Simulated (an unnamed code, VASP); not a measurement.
## Fe3Ge in VASP and in the unnamed code

The input POSCAR:

```
Fe3Ge
1.0
    4.0666920000      0.0000000000      0.0000000000
    2.0333460000      3.5218585814      0.0000000000
    2.0333460000      1.1739528605      3.3204401137
Fe Ge
3 1
Direct
    0.5000000000      0.5000000000      0.5000000000
    0.2500000000      0.2500000000      0.2500000000
    0.7500000000      0.7500000000      0.7500000000
    0.0000000000      0.0000000000      0.0000000000
```

INCAR.step1

```
SYSTEM = Fe3Ge
PREC = Accurate ; ENCUT = 660
ISMEAR = -1 ; SIGMA = 0.1
LREAL = .False. ; LASPH = .True.
NELM = 200 ; ISPIN = 2
MAGMOM = 4.5 4.5 4.5 0 ; LMAXMIX = 4
NBANDS = 31 ; GGA = PE
ALGO = Normal ; EDIFF = 1E-5
LWAVE = .True. ; LCHARG = .False.
GGA_COMPAT = .False.
```

Contents of INCAR.step2:

```
SYSTEM = Fe3Ge
PREC = Accurate ; ENCUT = 660
EDIFF = 1E-6 ; ISMEAR = -1
SIGMA = 0.1 ; LREAL = .False.
LASPH = .True. ; NELM = 200
ALGO = Normal ; ISIF = 2
LWAVE = .False. ; LCHARG = .False.
ISPIN = 2 ; MAGMOM = 4.5 4.5 4.5 0
LORBIT = 11 ; LMAXMIX = 4
METAGGA = R2SCAN ; LMIXTAU = .True.
NBANDS = 31 ; ISTART = 1
GGA_COMPAT = .False.
```

File KPOINTS:

```
Automatic mesh
0
Gamma
  6 6 6
  0 0 0
```

Input for the unnamed code:

```yaml
crystal:
  lattice:
    - [4.066692, 0.0, 0.0]
    - [2.0333460000000003, 3.521858581366946, 0.0]
    - [2.0333460000000003, 1.1739528604556488, 3.3204401136861352]
  atoms:
    - { symbol: Fe, position: [0.49999999999999983, 0.5000000000000001, 0.5] }
    - { symbol: Fe, position: [0.24999999999999992, 0.25000000000000006, 0.25] }
    - { symbol: Fe, position: [0.75, 0.7500000000000001, 0.75] }
    - { symbol: Ge, position: [0.0, 0.0, 0.0] }
basis:
  ecutwfc: 650.0
  xc_grid: 1
kpoints:
  mp_grid:
    grid: [6, 6, 6]
hamiltonian:
  xc: r2scan
magnetization:
  spin_polarized: true
  per_species:
    Fe: 4.5
scf:
  occupations:
    method: fermi_dirac
    width: 0.1
output:
  eigenvalues: true
```

Alike in both runs: task single point; functional r2SCAN; k mesh 6 × 6 × 6; occupations fermi-dirac, width 0.1 eV; collinear spin.

```csv
,VASP,unnamed code
version,VASP 6.6.1,unnamed code
potentials or method,"VASP PAW PBE potentials, release 64 (Fe, Ge_d), cutoff 660 eV","plane waves, PAW"
valence electrons in the cell,38,62
```

|  | VASP | unnamed code | unnamed code less VASP |
| --- | --- | --- | --- |
| gap on the k mesh at the Fermi level (eV) | none | none | - |
| net moment per atom (μB) | 1.81 | 1.81 | +0.004 |
| size of the moment on the site where the two differ most (μB) | 2.67 | 2.72 | +0.044 |

VASP's potentials were made for PBE, not for r2SCAN. Site moments also hang on the region over which each program counts them. A gap of «none» marks a metal or a gap that the smearing closes. The functional is the same, so the differences come from potentials, cutoffs and numerics. VASP's potentials hold 38 valence electrons a cell and the unnamed code's 62, so a difference there can come from the potentials and not from the codes. The unnamed code's warnings: given moment on shells, stability check not made.
